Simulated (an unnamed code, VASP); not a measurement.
Two plane-wave programs on Ga2TeS5

The input INCAR:

```
PREC = Accurate
ENCUT = 600
EDIFF = 1E-6
ISMEAR = 0
SIGMA = 0.15
LREAL = False
LASPH = True
NELM = 100
ALGO = Normal
ISIF = 3
LWAVE = False
LCHARG = False
GGA = PE
IBRION = 2
NSW = 36
EDIFFG = -0.08
```

Contents of KPOINTS:

```
Automatic mesh
0
Gamma
  3 3 3
```

File POSCAR:

```
Ga2TeS5
1.0
   -3.8750000000      3.8750000000      3.0000000000
    3.8750000000     -3.8750000000      3.0000000000
    3.8750000000      3.8750000000     -3.0000000000
Ga Te S
2 1 5
Direct
    0.2500000000      0.7500000000      0.5000000000
    0.7500000000      0.2500000000      0.5000000000
    0.0000000000      0.0000000000      0.0000000000
    0.6780000000      0.1320000000      0.8100000000
    0.8680000000      0.6780000000      0.5460000000
    0.1320000000      0.3220000000      0.4540000000
    0.3220000000      0.8680000000      0.1900000000
    0.6000000000      0.6000000000      0.0000000000
```

Input for the unnamed code:

```yaml
crystal:
  lattice:
    - [-3.875, 3.875, 3.0]
    - [3.875, -3.875, 3.0]
    - [3.875, 3.875, -3.0]
  atoms:
    - { symbol: Ga, position: [0.25, 0.75, 0.5] }
    - { symbol: Ga, position: [0.75, 0.25, 0.5] }
    - { symbol: Te, position: [0.0, 0.0, 0.0] }
    - { symbol: S, position: [0.678, 0.132, 0.81] }
    - { symbol: S, position: [0.868, 0.678, 0.546] }
    - { symbol: S, position: [0.132, 0.322, 0.454] }
    - { symbol: S, position: [0.322, 0.868, 0.19] }
    - { symbol: S, position: [0.6, 0.6, 0.0] }
basis:
  ecutwfc: 420
kpoints:
  mp_grid: { grid: [3, 3, 3] }
hamiltonian:
  xc: pbe
scf:
  occupations: { method: gaussian, width: 0.15 }
  lower_state_search: "off"
output:
  forces: true
  stress: true
  eigenvalues: true
relax:
  adjacent_minimum: "off"
  f_tol: 0.08
  max_steps: 16
  cell: { stress_tol: 0.8 }
```

Alike in both runs: task relaxation of cell and atoms; functional PBE; k mesh 3 × 3 × 3; occupations gaussian, width 0.15 eV; no spin polarisation.

|  | VASP | unnamed code |
| --- | --- | --- |
| version | VASP 6.6.1 | unnamed code |
| potentials or method | VASP PAW PBE potentials, release 64 (Ga_d, Te, S), cutoff 600 eV | scalar-relativistic, plane waves, PAW |
| valence electrons in the cell | 62 | 72 |

|  | VASP | unnamed code | unnamed code less VASP |
| --- | --- | --- | --- |
| gap on the k mesh at the Fermi level, each at its own relaxed structure (eV) | 1.68 | 1.67 | -0.006 |
| relaxed volume (Å³/atom) | 26.08 | 26.44 | +0.359 |
| relaxed length of the cell vector where the two differ most in proportion (Å) | 6.564 | 6.606 | +0.0426 |

VASP's potentials hold 62 valence electrons a cell and the unnamed code's 72, so a difference there can come from the potentials and not from the codes.

The k mesh is coarse, so the values compare programs but aren't converged. Neither program's run includes spin-orbit coupling. Noted on VASP's run: the volume moved by over 15 %.

How long it took:

|  | unnamed code | VASP |
| --- | --- | --- |
| wall time | 45 s | not given |
| run on | 1 thread | 1 core |
| processor | Intel Xeon Platinum 8259CL (Skylake/Cascade Lake) | Intel Xeon 8259CL |
| launch command | `dft run input.yaml --threads 1 --pin off --max-ram 2560MiB --backend cpu --events-out ev --progress --plain --runs-dir out` | `mpirun -np 1 vasp_std > vasp.out` |

Each run was timed once on a shared host, so it is rough. The unnamed code's time covers its whole relaxation, of 6 steps. The unnamed code was a development build. These times show the scale of the cost.
